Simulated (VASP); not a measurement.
# ZrO2 (P4_2/nmc) in VASP: vibrations by perturbation theory with PBEsol

Aim: the vibrations by perturbation theory of ZrO2 with PBEsol.

Program: VASP 6.6.1. These are calculated values, not measurements. Logs are shortened: lines on timing, memory, paths and dates and some standing lists are left out, and cuts for length are marked.

## Step 1: The cell of the first run

It takes space group P4_2/nmc (No. 137, tetragonal). The conventional cell has a = 3.584 Å, b = 3.584 Å, c = 5.177 Å, α = 90.00°, β = 90.00°, γ = 90.00°. Within 2.7 Å of Zr (site symmetry -4m2) lie 8 O at 2.07 to 2.37 Å. Within 2.7 Å of O (site symmetry 2mm) lie 4 Zr at 2.07 to 2.37 Å and 6 O at 2.58 to 2.59 Å.

## Step 2: Vibrations by perturbation theory, PBEsol

The input, INCAR:

```
  ALGO = Normal
  EDIFF = 1E-8
  ENCUT = 600
  GGA = PS
  GGA_COMPAT = F
  IBRION = 8
  ISIF = 2
  ISMEAR = 0
  LASPH = T
  LCHARG = F
  LEPSILON = T
  LREAL = F
  LWAVE = F
  NELM = 120
  NSW = 1
  PREC = Accurate
  SIGMA = 0.01
```

The input, KPOINTS:

```
k-points
0
Gamma
  6 6 4
```

The input, POSCAR:

```
ZrO2
1.0
    3.5844944940      0.0000000000      0.0000000000
    0.0000000000      3.5844944940      0.0000000000
    0.0000000000      0.0000000000      5.1772022296
Zr O
2 4
Direct
    0.0000000000      0.0000000000      0.0000000000
    0.5000000000      0.5000000000      0.5000000000
    0.0000000000      0.5000000000      0.2014805445
    0.0000000000      0.5000000000      0.7014805445
    0.5000000000      0.0000000000      0.2985194555
    0.5000000000      0.0000000000      0.7985194555
```

Potentials or basis: VASP PAW PBE potentials, release 64 (Zr_sv, O).

Run with:

```sh
cat potpaw_PBE.64/Zr_sv/POTCAR potpaw_PBE.64/O/POTCAR > POTCAR
mpirun -np 1 vasp_std > vasp.out
```

OUTCAR:

```text
EDIFF = 1E-8
   ENCUT = 600
   GGA = PS
   IBRION = 8
   ISIF = 2
   ISMEAR = 0
   LASPH = T
   LEPSILON = T
   LREAL = F
   NELM = 120
   NSW = 1
   PREC = Accurate

 ion  position               nearest neighbor table
   1  0.000  0.000  0.000-   3 2.07   6 2.07   3 2.07   6 2.07   5 2.37   4 2.37   5 2.37   4 2.37
                             2 3.62   2 3.62   2 3.62   2 3.62   2 3.62   2 3.62   2 3.62   2 3.62
   2  0.500  0.500  0.500-   4 2.07   5 2.07   5 2.07   4 2.07   3 2.37   6 2.37   3 2.37   6 2.37
                             1 3.62   1 3.62   1 3.62   1 3.62   1 3.62   1 3.62   1 3.62   1 3.62
   3  0.000  0.500  0.201-   1 2.07   1 2.07   2 2.37   2 2.37
   4  0.000  0.500  0.701-   2 2.07   2 2.07   1 2.37   1 2.37
   5  0.500  0.000  0.299-   2 2.07   2 2.07   1 2.37   1 2.37
   6  0.500  0.000  0.799-   1 2.07   1 2.07   2 2.37   2 2.37

  LATTYP: Found a simple tetragonal cell.
 ALAT       =     3.5844944940
 C/A-ratio  =     1.4443325937

  Lattice vectors:

 A1 = (   3.5844944940,   0.0000000000,   0.0000000000)
 A2 = (   0.0000000000,   3.5844944940,   0.0000000000)
 A3 = (   0.0000000000,   0.0000000000,   5.1772022296)

Analysis of symmetry for initial positions (statically):
=====================================================================
 Subroutine PRICEL returns:
 Original cell was already a primitive cell.

 Routine SETGRP: Setting up the symmetry group for a
 simple tetragonal supercell.

 Subroutine GETGRP returns: Found 16 space group operations
 (whereof  8 operations were pure point group operations)
 out of a pool of 16 trial point group operations.

The static configuration has the point symmetry D_2d.
 The point group associated with its full space group is D_4h.

Analysis of symmetry for dynamics (positions and initial velocities):
=====================================================================
 Subroutine PRICEL returns:
 Original cell was already a primitive cell.

 Routine SETGRP: Setting up the symmetry group for a
 simple tetragonal supercell.

 Subroutine GETGRP returns: Found 16 space group operations
 (whereof  8 operations were pure point group operations)
 out of a pool of 16 trial point group operations.

The dynamic configuration has the point symmetry D_2d.
 The point group associated with its full space group is D_4h.

 Subroutine INISYM returns: Found 16 space group operations
 (whereof  8 operations are pure point group operations),
 and found     1 'primitive' translations

----------------------------------------------------------------------------------------

                                     Primitive cell

  volume of cell :      66.5198

  direct lattice vectors                    reciprocal lattice vectors
     3.584494494  0.000000000  0.000000000     0.278979366  0.000000000  0.000000000
     0.000000000  3.584494494  0.000000000     0.000000000  0.278979366  0.000000000
     0.000000000  0.000000000  5.177202230     0.000000000  0.000000000  0.193154518

  length of vectors
     3.584494494  3.584494494  5.177202230     0.278979366  0.278979366  0.193154518

  position of ions in fractional coordinates (direct lattice)
     0.000000000  0.000000000  0.000000000
     0.500000000  0.500000000  0.500000000
     0.000000000  0.500000000  0.201480545
     0.000000000  0.500000000  0.701480545
     0.500000000  0.000000000  0.298519455
[... 962 lines left out ...]
  ---------------------------------------------------
  free energy    TOTEN  =        -0.37612438 eV

  energy without entropy =       -0.37612438

------------------------ aborting loop because EDIFF is reached ----------------------------------------

 INTERNAL STRAIN TENSOR  FOR ION    3  DIRECTION 3   (eV/Angst):
 -----------------------------------------------------------------------------
     3.93244  0.00000  0.00000
     0.00000-11.14321  0.00000
     0.00000  0.00000 -7.95782

 MACROSCOPIC STATIC DIELECTRIC TENSOR (including local field effects in DFT)
 ------------------------------------------------------
           5.789088     0.000000     0.000000
           0.000000     5.789088     0.000000
          -0.000000     0.000000     5.181566
 ------------------------------------------------------

 PIEZOELECTRIC TENSOR (including local field effects)  for field in x, y, z        (e  Angst)
          XX          YY          ZZ          XY          YZ          ZX
  --------------------------------------------------------------------------------
  x     0.00000     0.00000     0.00000     0.00000     0.00000     0.00000
  y     0.00000    -0.00000     0.00000     0.00000     0.00000     0.00000
  z     0.00000     0.00000     0.00000     0.00000     0.00000     0.00000

 PIEZOELECTRIC TENSOR (including local field effects)  for field in x, y, z        (C/m^2)
          XX          YY          ZZ          XY          YZ          ZX
  --------------------------------------------------------------------------------
  x     0.00000     0.00000     0.00000     0.00000     0.00000     0.00000
  y     0.00000    -0.00000     0.00000     0.00000     0.00000     0.00000
  z     0.00000     0.00000     0.00000     0.00000     0.00000     0.00000

 BORN EFFECTIVE CHARGES (including local field effects) (in |e|, cummulative output)
 ---------------------------------------------------------------------------------
 ion    1
    1     5.76017     0.00000     0.00000
    2     0.00000     5.76017     0.00000
    3     0.00000     0.00000     4.96148
 ion    2
    1     5.76017     0.00000     0.00000
    2     0.00000     5.76017     0.00000
    3     0.00000     0.00000     4.96148
 ion    3
    1    -2.11807     0.00000     0.00000
    2     0.00000    -3.64210     0.00000
    3     0.00000     0.00000    -2.48074
 ion    4
    1    -3.64210     0.00000     0.00000
    2     0.00000    -2.11807     0.00000
    3     0.00000     0.00000    -2.48074
 ion    5
    1    -2.11807     0.00000     0.00000
    2     0.00000    -3.64210     0.00000
    3     0.00000     0.00000    -2.48074
 ion    6
    1    -3.64210     0.00000     0.00000
    2     0.00000    -2.11807     0.00000
    3     0.00000     0.00000    -2.48074

 INTERNAL STRAIN TENSOR FOR ION    6 for displacements in x,y,z  (eV/Angst):
          X           Y           Z          XY          YZ          ZX
  --------------------------------------------------------------------------------
  x     0.00000     0.00000     0.00000     0.00000     0.00000     8.64732
  y     0.00000     0.00000     0.00000     0.00000    -3.16833     0.00000
  z    11.14321    -3.93244     7.95782     0.00000     0.00000     0.00000

 SECOND DERIVATIVES (NOT SYMMETRIZED)
 ------------------------------------
               1X          1Y          1Z          2X          2Y          2Z          3X          3Y          3Z          4X          4Y          4Z          5X          5Y          5Z          6X          6Y          6Z
  1X    -8.784882    0.000000    0.000000    0.393104    0.000000    0.000000    1.222981    0.000000    0.000000    0.786375    0.000000    0.000000   -1.604975    0.000000    0.000000    7.987397    0.000000    0.000000
  1Y     0.000000   -8.784882    0.000000    0.000000    0.393104    0.000000    0.000000    7.987397    0.000000    0.000000   -1.604975    0.000000    0.000000    0.786375    0.000000    0.000000    1.222981    0.000000
  1Z     0.000000    0.000000  -24.345658    0.000000    0.000000   14.739983    0.000000    0.000000    5.988726    0.000000    0.000000   -1.185888    0.000000    0.000000   -1.185888    0.000000    0.000000    5.988726
  2X     0.393104    0.000000    0.000000   -8.784882    0.000000    0.000000   -1.604975    0.000000    0.000000    7.987397    0.000000    0.000000    1.222981    0.000000    0.000000    0.786375    0.000000    0.000000
  2Y     0.000000    0.393104    0.000000    0.000000   -8.784882    0.000000    0.000000    0.786375    0.000000    0.000000    1.222981    0.000000    0.000000    7.987397    0.000000    0.000000   -1.604975    0.000000
  2Z     0.000000    0.000000   14.739983    0.000000    0.000000  -24.345658    0.000000    0.000000   -1.185888    0.000000    0.000000    5.988726    0.000000    0.000000    5.988726    0.000000    0.000000   -1.185888
  3X     1.217192    0.000000    0.000000   -1.607699    0.000000    0.000000   -6.023472    0.000000    0.000000    0.805609    0.000000    0.000000    5.205890    0.000000    0.000000    0.402479    0.000000    0.000000
  3Y     0.000000    7.996006    0.000000    0.000000    0.786161    0.000000    0.000000  -16.800661    0.000000    0.000000    0.798976    0.000000    0.000000    6.835662    0.000000    0.000000    0.383856    0.000000
  3Z     0.000000    0.000000    5.984179    0.000000    0.000000   -1.189382    0.000000    0.000000  -13.160226    0.000000    0.000000    8.395507    0.000000    0.000000   -1.318199    0.000000    0.000000    1.288121
  4X     0.786161    0.000000    0.000000    7.996006    0.000000    0.000000    0.798976    0.000000    0.000000  -16.800661    0.000000    0.000000    0.383856    0.000000    0.000000    6.835662    0.000000    0.000000
  4Y     0.000000   -1.607699    0.000000    0.000000    1.217192    0.000000    0.000000    0.805609    0.000000    0.000000   -6.023472    0.000000    0.000000    0.402479    0.000000    0.000000    5.205890    0.000000
  4Z     0.000000    0.000000   -1.189382    0.000000    0.000000    5.984179    0.000000    0.000000    8.395507    0.000000    0.000000  -13.160226    0.000000    0.000000    1.288121    0.000000    0.000000   -1.318199
  5X    -1.607699    0.000000    0.000000    1.217192    0.000000    0.000000    5.205890    0.000000    0.000000    0.402479    0.000000    0.000000   -6.023472    0.000000    0.000000    0.805609    0.000000    0.000000
  5Y     0.000000    0.786161    0.000000    0.000000    7.996006    0.000000    0.000000    6.835662    0.000000    0.000000    0.383856    0.000000    0.000000  -16.800661    0.000000    0.000000    0.798976    0.000000
  5Z     0.000000    0.000000   -1.189382    0.000000    0.000000    5.984179    0.000000    0.000000   -1.318199    0.000000    0.000000    1.288121    0.000000    0.000000  -13.160226    0.000000    0.000000    8.395507
  6X     7.996006    0.000000    0.000000    0.786161    0.000000    0.000000    0.383856    0.000000    0.000000    6.835662    0.000000    0.000000    0.798976    0.000000    0.000000  -16.800661    0.000000    0.000000
  6Y     0.000000    1.217192    0.000000    0.000000   -1.607699    0.000000    0.000000    0.402479    0.000000    0.000000    5.205890    0.000000    0.000000    0.805609    0.000000    0.000000   -6.023472    0.000000
  6Z     0.000000    0.000000    5.984179    0.000000    0.000000   -1.189382    0.000000    0.000000    1.288121    0.000000    0.000000   -1.318199    0.000000    0.000000    8.395507    0.000000    0.000000  -13.160226

 Eigenvectors and eigenvalues of the dynamical matrix
 ----------------------------------------------------

   1 f  =   19.211340 THz   120.708409 2PiTHz  640.821322 cm-1    79.451682 meV
             X         Y         Z           dx          dy          dz
      0.000000  0.000000  0.000000     0.000000    0.000000    0.000000
      1.792247  1.792247  2.588601    -0.000000   -0.000000    0.000000
      0.000000  1.792247  1.043106    -0.000000   -0.000000    0.500000
      0.000000  1.792247  3.631707     0.000000   -0.000000   -0.500000
      1.792247  0.000000  1.545496     0.000000    0.000000    0.500000
      1.792247  0.000000  4.134097    -0.000000    0.000000   -0.500000
[... 145 lines left out ...]
  18 f/i=    0.013193 THz     0.082894 2PiTHz    0.440068 cm-1     0.054562 meV
             X         Y         Z           dx          dy          dz
      0.000000  0.000000  0.000000     0.589852   -0.152719   -0.000000
      1.792247  1.792247  2.588601     0.589852   -0.152719   -0.000000
      0.000000  1.792247  1.043106     0.244328   -0.063929   -0.000000
      0.000000  1.792247  3.631707     0.246914   -0.063259   -0.000000
      1.792247  0.000000  1.545496     0.244328   -0.063929   -0.000000
      1.792247  0.000000  4.134097     0.246914   -0.063259   -0.000000

--------------------------------------------------------------------------------------------------------

 MACROSCOPIC STATIC DIELECTRIC TENSOR IONIC CONTRIBUTION
 ------------------------------------------------------
          60.339746    -0.000000     0.000000
          -0.000000    60.339746    -0.000000
           0.000000    -0.000000    13.950244
 ------------------------------------------------------

 ELASTIC MODULI CONTR FROM IONIC RELAXATION (kBar)
 Direction    XX          YY          ZZ          XY          YZ          ZX
 --------------------------------------------------------------------------------
 XX        -753.4900    224.4776   -583.8192      0.0000      0.0000      0.0000
 YY         224.4776   -753.4900   -583.8192      0.0000      0.0000      0.0000
 ZZ        -583.8192   -583.8192  -1288.6084      0.0000      0.0000      0.0000
 XY           0.0000      0.0000      0.0000      0.0000      0.0000      0.0000
 YZ           0.0000      0.0000      0.0000      0.0000   -684.6110     -0.0000
 ZX           0.0000      0.0000      0.0000      0.0000     -0.0000   -687.1896
 --------------------------------------------------------------------------------

 PIEZOELECTRIC TENSOR IONIC CONTR  for field in x, y, z        (C/m^2)
          XX          YY          ZZ          XY          YZ          ZX
  --------------------------------------------------------------------------------
  x    -0.00000    -0.00000    -0.00000     0.00000    -0.00000    -0.00000
  y     0.00000    -0.00000    -0.00000     0.00000    -0.00000     0.00000
  z     0.00000     0.00000     0.00000     0.00000     0.00000    -0.00000
```

Wall time 32 min (1 thread of AMD EPYC 9R45 (Zen 5), shared host); peak memory 0.58 GiB.

Results:

```
Electronic dielectric tensor (diagonal)                 : 5.79, 5.79, 5.18
Born charges (mean of the diagonal)                     : Zr +5.49; O -2.75 e
Highest phonon frequency at Γ, LO-TO splitting left out : 641 cm⁻¹
```

Phonon frequencies in cm⁻¹ (negative: imaginary):
| q point | frequencies |
| --- | --- |
| (0.000, 0.000, 0.000) | 0 0 0 116 116 136 136 284 306 332 439 439 441 441 587 640 640 641 |

Electronic dielectric tensor:
```
5.79 0.00 0.00
0.00 5.79 0.00
0.00 0.00 5.18
```

Born effective charge tensors (e):
atom 1, Zr
```
5.76 0.00 0.00
0.00 5.76 0.00
0.00 0.00 4.96
```
atom 2, Zr
```
5.76 0.00 0.00
0.00 5.76 0.00
0.00 0.00 4.96
```
atom 3, O
```
-2.12  0.00  0.00
 0.00 -3.64  0.00
 0.00  0.00 -2.48
```
atom 4, O
```
-3.64  0.00  0.00
 0.00 -2.12  0.00
 0.00  0.00 -2.48
```
atom 5, O
```
-2.12  0.00  0.00
 0.00 -3.64  0.00
 0.00  0.00 -2.48
```
atom 6, O
```
-3.64  0.00  0.00
 0.00 -2.12  0.00
 0.00  0.00 -2.48
```
